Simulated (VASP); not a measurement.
# CuSi16C16 (a cell with a defect) in VASP: single point with PBE

Aim: the single point of CuSi16C16 (a cell with a defect) with PBE.

Everything below comes from runs of VASP 6.6.1. Logs are shortened: lines on timing, memory, paths and dates and some standing lists are left out, and cuts for length are marked.

## 1. The cell of the first run

The cell holds a defect, 33 atoms: a = 6.188 Å, b = 6.188 Å, c = 10.129 Å, α = 90.00°, β = 90.00°, γ = 120.00°.

## 2. Single point, PBE

The input, INCAR:

```
SYSTEM = CuSi16C16
  PREC = Accurate
  ENCUT = 520
  EDIFF = 1E-6
  ISMEAR = -1
  SIGMA = 0.01
  LREAL = Auto
  LASPH = .TRUE.
  NELM = 120
  ALGO = Normal
  ISIF = 2
  LWAVE = .FALSE.
  LCHARG = .FALSE.
  GGA = PE
  NBANDS = 92
  NELECT = 138.0
  GGA_COMPAT = .FALSE.
```

The input, KPOINTS:

```
regular mesh
0
G
  1 1 1
  0 0 0
```

The input, POSCAR:

```
CuSi16C16
1.0
    6.1879230300      0.0000000600      0.0000000000
   -3.0939615600      5.3588985100      0.0000000000
    0.0000000000      0.0000000000     10.1287833600
Si C Cu
16 16 1
Direct
    0.3294238912      0.1653658823      0.9476846980
    0.1742620530      0.3361496744      0.4334293512
    0.0419758450     -0.0397363380      0.6418429311
   -0.0034126549      0.0030174112      0.1934617348
    0.3355022146      0.6654781712      0.9429226256
    0.1771337057      0.8225793008      0.4321154718
    0.0024392556      0.5061090436      0.6922202550
    0.0037909645      0.5063111374      0.1934471230
    0.8016412576      0.1987152677      0.9575498513
    0.6703277580      0.3299144323      0.4400370550
    0.4934874473     -0.0027167952      0.6922603388
    0.4935373188     -0.0035126677      0.1933831469
    0.8343345831      0.6692291230      0.9483128090
    0.6640085852      0.8259514435      0.4336897971
    0.5000089837      0.5005330788      0.6844906001
    0.5012423117      0.4985711084      0.1891995249
    0.3101456518      0.1616391838      0.7389086857
    0.1707517498      0.3400868642      0.2477729961
    0.0065617085     -0.0060978950      0.4743280441
   -0.0024754380      0.0019099074      0.0112757866
    0.3391309001      0.6614409609      0.7556823685
    0.1639669011      0.8358764365      0.2514589274
    0.0042299946      0.4925484211      0.5023217320
    0.0073875054      0.5174341321      0.0088711543
    0.7722425686      0.2271671970      0.7780952282
    0.6688330837      0.3314067166      0.2509635076
    0.5071388879     -0.0040833075      0.5025338996
    0.4825984886     -0.0064634605      0.0089044258
    0.8396671499      0.6892104679      0.7375130590
    0.6595597350      0.8292827252      0.2479550515
    0.5020186461      0.4980726851      0.4989284320
    0.5019897955      0.4975744484     -0.0025365337
   -0.0536154431      0.0431236014      0.8232911796
```

Potentials or basis: VASP PAW PBE potentials, release 64 (Si, C, Cu).

Started as:

```bash
cat potpaw_PBE.64/Si/POTCAR potpaw_PBE.64/C/POTCAR potpaw_PBE.64/Cu/POTCAR > POTCAR
mpirun -np 1 vasp_gam > vasp.out
```

OUTCAR:

```text
SYSTEM = CuSi16C16
   PREC = Accurate
   ENCUT = 520
   EDIFF = 1E-6
   ISMEAR = -1
   LREAL = Auto
   LASPH = .TRUE.
   NELM = 120
   ISIF = 2
   GGA = PE
   NELECT = 138.0

 ion  position               nearest neighbor table
   1  0.329  0.165  0.948-  28 1.85  32 1.85  20 1.89  17 2.12  33 2.45   9 2.83  16 3.03  12 3.06
                             4 3.06  13 3.07   5 3.08   5 3.11  13 3.12  11 3.14
   2  0.174  0.336  0.433-  31 1.88  19 1.88  18 1.88  23 1.88   3 2.94   6 3.00   4 3.02  14 3.03
                            16 3.03   8 3.04  15 3.08  10 3.09  10 3.10
   3  0.042  0.960  0.642-  19 1.74  17 1.79  29 1.79  33 2.07   6 2.58  11 2.73   7 2.74   2 2.94
                            14 2.94
   4  0.997  0.003  0.193-  20 1.85  22 1.89  18 1.89  30 1.89   2 3.02  14 3.02  13 3.06   1 3.06
                             8 3.09  12 3.09  16 3.09  16 3.10  12 3.10   6 3.10   8 3.10
   5  0.336  0.665  0.943-  32 1.88  24 1.88  28 1.88  21 1.90  16 3.07  13 3.08   1 3.08  12 3.10
                             8 3.10  11 3.10   7 3.10   1 3.11  13 3.11   9 3.12   9 3.12
   6  0.177  0.823  0.432-  22 1.84  19 1.88  23 1.91  27 1.91   3 2.58   8 2.95  12 2.95   2 3.00
                            14 3.00  10 3.09   4 3.10  10 3.10   7 3.13  11 3.13
   7  0.002  0.506  0.692-  25 1.82  29 1.91  21 1.92  23 1.93   3 2.74  11 3.04  15 3.09  15 3.10
                             5 3.10  10 3.11   6 3.13  13 3.14
   8  0.004  0.506  0.193-  22 1.86  18 1.87  24 1.87  26 1.89   9 2.92   6 2.95  12 3.03   2 3.04
                            13 3.06  10 3.07  16 3.09   4 3.09   4 3.10   5 3.10  16 3.10
   9  0.802  0.199  0.958-  24 1.81  28 1.81  25 1.84  33 2.11  20 2.17  13 2.82   1 2.83   8 2.92
                            12 2.92   5 3.12   5 3.12
  10  0.670  0.330  0.440-  23 1.90  27 1.90  31 1.90  26 1.92   8 3.07  12 3.07  15 3.08   2 3.09
                            14 3.09   6 3.09   6 3.10  14 3.10   2 3.10   7 3.11  11 3.12  16 3.12
  11  0.493  0.997  0.692-  25 1.82  21 1.91  17 1.92  27 1.92   3 2.73   7 3.04  15 3.10  15 3.10
                             5 3.10  10 3.12   6 3.13   1 3.14
  12  0.494  0.996  0.193-  22 1.86  30 1.87  28 1.87  26 1.89   9 2.92   6 2.95   8 3.03  14 3.04
                             1 3.06  10 3.07  16 3.08   4 3.09   4 3.10   5 3.10  16 3.11
  13  0.834  0.669  0.948-  24 1.85  32 1.85  20 1.89  29 2.14  33 2.42   9 2.82  16 3.02   8 3.06
                             4 3.06   1 3.07   5 3.08   5 3.11   1 3.12   7 3.14
  14  0.664  0.826  0.434-  31 1.88  19 1.88  30 1.88  27 1.89   3 2.94   6 3.00   4 3.02   2 3.03
                            16 3.03  12 3.04  15 3.08  10 3.09  10 3.10
  15  0.500  0.501  0.684-  21 1.87  31 1.88  29 1.90  17 1.90  10 3.08  14 3.08   2 3.08   7 3.09
                            11 3.10  11 3.10   7 3.10
  16  0.501  0.499  0.189-  18 1.87  30 1.87  26 1.90  32 1.94  13 3.02   1 3.03   2 3.03  14 3.03
                             5 3.07  12 3.08   8 3.09   4 3.09   4 3.10   8 3.10  12 3.11  10 3.12
  17  0.310  0.162  0.739-   3 1.79  15 1.90  11 1.92   1 2.12  33 2.16
  18  0.171  0.340  0.248-  16 1.87   8 1.87   2 1.88   4 1.89
  19  0.007  0.994  0.474-   3 1.74   2 1.88  14 1.88   6 1.88
  20  0.998  0.002  0.011-   4 1.85   1 1.89  13 1.89  33 1.97   9 2.17
  21  0.339  0.661  0.756-  15 1.87   5 1.90  11 1.91   7 1.92
  22  0.164  0.836  0.251-   6 1.84   8 1.86  12 1.86   4 1.89
  23  0.004  0.493  0.502-   2 1.88  10 1.90   6 1.91   7 1.93
  24  0.007  0.517  0.009-   9 1.81  13 1.85   8 1.87   5 1.88
  25  0.772  0.227  0.778-  11 1.82   7 1.82   9 1.84  33 1.97
  26  0.669  0.331  0.251-   8 1.89  12 1.89  16 1.90  10 1.92
  27  0.507  0.996  0.503-  14 1.89  10 1.90   6 1.91  11 1.92
  28  0.483  0.994  0.009-   9 1.81   1 1.85  12 1.87   5 1.88
  29  0.840  0.689  0.738-   3 1.79  15 1.90   7 1.91  33 2.13  13 2.14
  30  0.660  0.829  0.248-  12 1.87  16 1.87  14 1.88   4 1.89
  31  0.502  0.498  0.499-  14 1.88   2 1.88  15 1.88  10 1.90
  32  0.502  0.498  0.997-  13 1.85   1 1.85   5 1.88  16 1.94
  33  0.946  0.043  0.823-  20 1.97  25 1.97   3 2.07   9 2.11  29 2.13  17 2.16  13 2.42   1 2.45

  LATTYP: Found a hexagonal cell.
 ALAT       =     6.1879230300
 C/A-ratio  =     1.6368631786

  Lattice vectors:

 A1 = (   6.1879230300,   0.0000000600,   0.0000000000)
 A2 = (  -3.0939615600,   5.3588985100,   0.0000000000)
 A3 = (   0.0000000000,   0.0000000000,  10.1287833600)

Analysis of symmetry for initial positions (statically):
=====================================================================
 Subroutine PRICEL returns:
 Original cell was already a primitive cell.

 Routine SETGRP: Setting up the symmetry group for a
 hexagonal supercell.

 Subroutine GETGRP returns: Found  1 space group operations
 (whereof  1 operations were pure point group operations)
 out of a pool of 24 trial point group operations.

The static configuration has the point symmetry C_1 .

Analysis of symmetry for dynamics (positions and initial velocities):
=====================================================================
 Subroutine PRICEL returns:
 Original cell was already a primitive cell.

 Routine SETGRP: Setting up the symmetry group for a
 hexagonal supercell.

 Subroutine GETGRP returns: Found  1 space group operations
 (whereof  1 operations were pure point group operations)
 out of a pool of 24 trial point group operations.

The dynamic configuration has the point symmetry C_1 .

 Subroutine INISYM returns: Found  1 space group operations
 (whereof  1 operations are pure point group operations),
 and found     1 'primitive' translations

----------------------------------------------------------------------------------------

                                     Primitive cell

  volume of cell :     335.8750

  direct lattice vectors                    reciprocal lattice vectors
     6.187923030  0.000000060  0.000000000     0.161605112  0.093302757  0.000000000
    -3.093961560  5.358898510  0.000000000    -0.000000002  0.186605511  0.000000000
     0.000000000  0.000000000 10.128783360     0.000000000  0.000000000  0.098728541

  length of vectors
     6.187923030  6.187923026 10.128783360     0.186605511  0.186605511  0.098728541

  position of ions in fractional coordinates (direct lattice)
     0.329423891  0.165365882  0.947684698
     0.174262053  0.336149674  0.433429351
     0.041975845  0.960263662  0.641842931
     0.996587345  0.003017411  0.193461735
     0.335502215  0.665478171  0.942922626
     0.177133706  0.822579301  0.432115472
[... 25 lines left out ...]
     0.501989796  0.497574448  0.997463466
     0.946384557  0.043123601  0.823291180

  ion indices of the primitive-cell ions
   primitive index   ion index
                 1           1
                 2           2
                 3           3
                 4           4
                 5           5
                 6           6
[... 25 lines left out ...]
                32          32
                33          33

----------------------------------------------------------------------------------------

 KPOINTS: regular mesh

Automatic generation of k-mesh.
 Grid dimensions read from file:
 generate k-points for:    1    1    1

 Generating k-lattice:

  Cartesian coordinates                     Fractional coordinates (reciprocal lattice)
     0.161605112  0.093302757  0.000000000     1.000000000  0.000000000  0.000000000
    -0.000000002  0.186605511  0.000000000     0.000000000  1.000000000  0.000000000
     0.000000000  0.000000000  0.098728541     0.000000000  0.000000000  1.000000000

  Length of vectors
     0.186605511  0.186605511  0.098728541

  Shift w.r.t. Gamma in fractional coordinates (k-lattice)
     0.000000000  0.000000000  0.000000000

 Subroutine IBZKPT returns following result:
 ===========================================

 Found      1 irreducible k-points:

 Following reciprocal coordinates:
            Coordinates               Weight
  0.000000  0.000000  0.000000      1.000000
   k-points           NKPTS =      1   k-points in BZ     NKDIM =      1   number of bands    NBANDS=     92
   number of dos      NEDOS =    301   number of ions     NIONS =     33
   total plane-waves  NPLWV = 184320
   dimension x,y,z NGX =    48 NGY =   48 NGZ =   80
   dimension x,y,z NGXF=    96 NGYF=   96 NGZF=  160
   ions per type =              16  16   1
   NGX,Y,Z   is equivalent  to a cutoff of  12.90, 12.90, 13.13 a.u.
   NGXF,Y,Z  is equivalent  to a cutoff of  25.79, 25.79, 26.26 a.u.
 SYSTEM =  CuSi16C16
   PREC   = accura    normal or accurate (medium, high low for compatibility)
   ISTART =      0    job   : 0-new  1-cont  2-samecut
   ICHARG =      2    charge: 1-file 2-atom 10-const
   ISPIN  =      1    spin polarized calculation?
   LNONCOLLINEAR =      F non collinear calculations
   LSORBIT =      F    spin-orbit coupling
   LASPH  =      T    aspherical Exc in radial PAW
   ENCUT  =  520.0 eV  38.22 Ry    6.18 a.u.  11.51 11.51 18.83*2*pi/ulx,y,z
   NELM   =    120;   NELMIN=  2; NELMDL= -5     # of ELM steps
   EDIFF  = 0.1E-05   stopping-criterion for ELM
   LREAL  =      T    real-space projection
   EDIFFG = 0.1E-04   stopping-criterion for IOM
   NSW    =      0    number of steps for IOM
   IBRION =     -1    ionic relax: 0-MD 1-quasi-New 2-CG
   NFREE  =      0    steps in history (QN), initial steepest desc. (CG)
   ISIF   =      2    stress and relaxation
   ISYM   =      2    0-nonsym 1-usesym 2-fastsym
   POTIM  = 0.5000    time-step for ionic-motion
   TEBEG  =    0.0;   TEEND  =   0.0 temperature during run
   PSTRESS=    0.0 pullay stress
   NELECT =     138.0000    total number of electrons
   NUPDOWN=      -1.0000    fix difference up-down
   EMIN   =  10.00;   EMAX   =-10.00  energy-range for DOS
   EFERMI =   0.00;   METHOD = LEGACY
   ISMEAR =    -1;   SIGMA  =   0.01  broadening in eV -4-tet -1-fermi 0-gaus
   EFERMI_NEDOS =   21; number of points for ismear=-14 and -15
   IALGO  =     38    algorithm
   IMIX   =      4    mixing-type and parameters
     AMIX     =   0.40;   BMIX     =  1.00
     AMIX_MAG =   1.60;   BMIX_MAG =  1.00
  volume/ion in A,a.u.               =      10.18        68.68
  Fermi-wavevector in a.u.,A,eV,Ry     =   1.217051  2.299892 20.153114  1.481212
  Thomas-Fermi vector in A             =   2.352384
   LORBIT       =      0    0 simple, 1 ext, 2 COOP (PROOUT), +10 PAW based schemes
   GGA     = PE    functional components
   LHFCALC =     F    Hartree Fock is set to
   AEXX    =    0.0000 exact exchange contribution
   IVDW    =     0    specifies the selected vdW correction
   LEPSILON=     F    determine dielectric tensor
   LRPA    =     F    only Hartree local field effects (RPA)
 non-spin polarized calculation
  energy-cutoff  :      520.00
  volume of cell :      335.88
 maximum number of plane-waves:      4519
 NGX is ok and might be reduce to    48

 number of electron     137.9999999 magnetization

 Free energy of the ion-electron system (eV)
  ---------------------------------------------------
  ext. energy  EPLUGINS =         0.00000000
  ---------------------------------------------------
  free energy    TOTEN  =      -228.87692617 eV

  energy without entropy =     -228.87692617  energy(sigma->0) =     -228.87692617

 E-fermi :   9.3044     XC(G=0): -11.4013

 val. band max:        9.0603410735   @ k =   0.0000   0.0000   0.0000
 cond. band min:       9.7304069211   @ k =   0.0000   0.0000   0.0000
 fundamental gap:      0.6700658476
 Fermi energy:         9.3044439021

 k-point     1 :       0.0000    0.0000    0.0000
  band No.  band energies     occupation
      1      -7.1107      2.00000
      2      -5.9841      2.00000
      3      -5.8366      2.00000
      4      -3.9712      2.00000
      5      -3.6792      2.00000
      6      -3.6446      2.00000
[... 73 lines left out ...]
     80      12.7833      0.00000
     81      12.9083      0.00000
 [bands above 81 left out]

------------------------ aborting loop because EDIFF is reached ----------------------------------------

  FORCE on cell =-STRESS in cart. coord.  units (eV):
  Direction    XX          YY          ZZ          XY          YZ          ZX
  --------------------------------------------------------------------------------------
  -------------------------------------------------------------------------------------
  Total       22.6842438     18.1702593      0.2270203     -4.0033112      2.6098539     -4.5840460
  in kB      108.2074515     86.6750273      1.0829232    -19.0964314     12.4494184    -21.8666288
  external PRESSURE =      65.3218007 kB  Pullay stress =       0.0000000 kB

 VOLUME and BASIS-vectors are now :
 -----------------------------------------------------------------------------
  energy-cutoff  :      520.00
  volume of cell :      335.88
      direct lattice vectors                 reciprocal lattice vectors
     6.187923030  0.000000060  0.000000000     0.161605112  0.093302757  0.000000000
    -3.093961560  5.358898510  0.000000000    -0.000000002  0.186605511  0.000000000
     0.000000000  0.000000000 10.128783360     0.000000000  0.000000000  0.098728541

 POSITION                                       TOTAL-FORCE (eV/Angst)
 -----------------------------------------------------------------------------------
      1.52681      0.88618      9.59889         0.015626      0.007067      0.007685
      0.03829      1.80139      4.39011         0.002188     -0.011363      0.008888
     -2.71128      5.14596      6.50109         0.005720     -0.032114     -0.016100
      6.15747      0.01617      1.95953         0.006690     -0.003576      0.003928
      0.01710      3.56623      9.55066        -0.002895      0.001713      0.026655
     -1.44894      4.40812      4.37680        -0.001976      0.005893      0.011539
[... 25 lines left out ...]
      1.56680      2.66645     10.10309        -0.000337      0.008304     -0.005184
      5.72273      0.23110      8.33894         0.002308      0.052586      0.013168
 -----------------------------------------------------------------------------------
    total drift:                               -0.033640      0.004522      0.021770

  FREE ENERGIE OF THE ION-ELECTRON SYSTEM (eV)
  ---------------------------------------------------
  free  energy   TOTEN  =      -228.8769261697 eV

  energy  without entropy=     -228.8769261697  energy(sigma->0) =     -228.87692617
```

It took 69 s on 1 thread of Intel Xeon 8481C, shared host; peak memory 0.4 GiB.

Results:

| Item | Value |
| --- | --- |
| Free energy | -228.8769 eV |
| Largest force | 0.054 eV/Å |

Forces on the atoms (eV/Å):
```
Si   0.016  0.007  0.008
Si   0.002 -0.011  0.009
Si   0.006 -0.032 -0.016
Si   0.007 -0.004  0.004
Si  -0.003  0.002  0.027
Si  -0.002  0.006  0.012
Si  -0.002 -0.013 -0.008
Si  -0.005  0.003 -0.003
Si   0.000 -0.014 -0.012
Si  -0.007 -0.002  0.009
Si   0.006  0.007 -0.005
Si   0.004 -0.001 -0.001
Si  -0.003 -0.005  0.004
Si   0.005  0.004  0.008
Si   0.009 -0.007 -0.003
Si   0.004  0.007  0.000
C    0.012  0.022 -0.016
C   -0.005 -0.017  0.001
C    0.002  0.007  0.011
C   -0.010 -0.002  0.031
C   -0.007  0.000 -0.010
C    0.002 -0.006 -0.008
C   -0.001 -0.004 -0.008
C   -0.002 -0.012  0.007
C   -0.020  0.014 -0.024
C   -0.004  0.004 -0.009
C    0.001  0.005 -0.006
C    0.010  0.002  0.004
C   -0.024 -0.027 -0.010
C    0.009  0.008 -0.001
C   -0.005 -0.001 -0.001
C    0.000  0.008 -0.005
Cu   0.002  0.053  0.013
```

Caveat: the k points lie up to 1.17 Å⁻¹ apart, too coarse for converged energies, forces and pressures; the cell carries a net charge on a neutralising background, which shifts energy and pressure; the cell is charged against a uniform background, so pressure and absolute levels hang on convention.
